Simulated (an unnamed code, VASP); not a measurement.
**ZrO2 in VASP and in the unnamed code**

File INCAR:

```
SYSTEM = ZrO2
ALGO = Normal
EDIFF = 1E-6
ENCUT = 600
GGA = PE
GGA_COMPAT = .False.
ISIF = 2
ISMEAR = -1
LASPH = .True.
LCHARG = .False.
LREAL = .False.
LWAVE = .False.
NBANDS = 19
NELM = 120
PREC = Accurate
SIGMA = 0.02
```

The input KPOINTS:

```
k-points
0
Gamma
  8 8 8
  0 0 0
```

File POSCAR:

```
ZrO2
1.0
    0.0254471359      2.5447135874      2.5447135874
    2.5447135874      0.0254471359      2.5447135874
    2.5701607232      2.5701607232     -0.0000000001
Zr O
1 2
Direct
    0.0000000000      0.0000000000      0.0000000000
    0.2486515582      0.2486515582      0.2513484418
    0.7513484418      0.7513484418      0.7486515582
```

Input for the unnamed code:

```yaml
crystal:
  lattice:
    - [0.0254471359, 2.5447135874, 2.5447135874]
    - [2.5447135874, 0.0254471359, 2.5447135874]
    - [2.5701607232, 2.5701607232, -1.0e-10]
  atoms:
    - { symbol: Zr, position: [0.0, 0.0, 0.0] }
    - { symbol: O, position: [0.2486515582, 0.2486515582, 0.2513484418] }
    - { symbol: O, position: [0.7513484418, 0.7513484418, 0.7486515582] }
kpoints:
  mp_grid: { grid: [8, 8, 8] }
  band_path:
    path:
      - [0.0, 0.0, 0.0]
      - [0.5, 0.0, 0.5]
      - [0.625, 0.25, 0.625]
      - [0.375, 0.375, 0.75]
      - [0.5, 0.5, 0.5]
      - [0.5, 0.25, 0.75]
    npoints: 1
hamiltonian:
  xc: pbe
scf:
  occupations: { method: fermi_dirac, width: 0.02 }
  n_extra_bands: 4
output:
  forces: true
  stress: true
  eigenvalues: true
  write_density: true
  write_potential: true
  elf: true
  volumetric_format: npy
```

Change from the starting cell: shear_xy strain +2.0%.

Alike in both runs: task single point; functional PBE; k mesh 8 × 8 × 8; occupations fermi-dirac, width 0.02 eV; no spin polarisation.

|  | VASP | unnamed code |
| --- | --- | --- |
| version | VASP 6.6.1 | unnamed code |
| potentials or method | VASP PAW PBE potentials, release 64 (Zr_sv, O) | plane waves, PAW |
| plane-wave cutoff (eV) | 600 | 420 |
| valence electrons in the cell | 24 | 24 |

VASP gave:

```
gap on the k mesh at the Fermi level (eV)                     : 3.35
pressure (GPa)                                                : 3.9
traceless stress, the component that is largest in VASP (GPa) : -1.36
rms of the force components (eV/Å)                            : 0.005
```

Question: Estimate the unnamed code's values.

Answer: gap on the k mesh at the Fermi level (eV): 3.36; pressure (GPa): 3.9; traceless stress, the component that is largest in VASP (GPa): -1.33; rms of the force components (eV/Å): 0.005.

Atom by atom the forces differ by 0.001 eV/Å (rms over components).

Run times:

- unnamed code: 5.4 s of wall time on 2 threads (processor not recorded), started by `dft run input.yaml --threads 2 --pin off --max-ram 2211MiB --backend cpu --events-out ev --progress --plain --runs-dir out`.

Each run was timed once on a host shared with other jobs, which can slow it. A run may also have computed things that aren't shown. The unnamed code was a development build. These times show the scale of the cost.
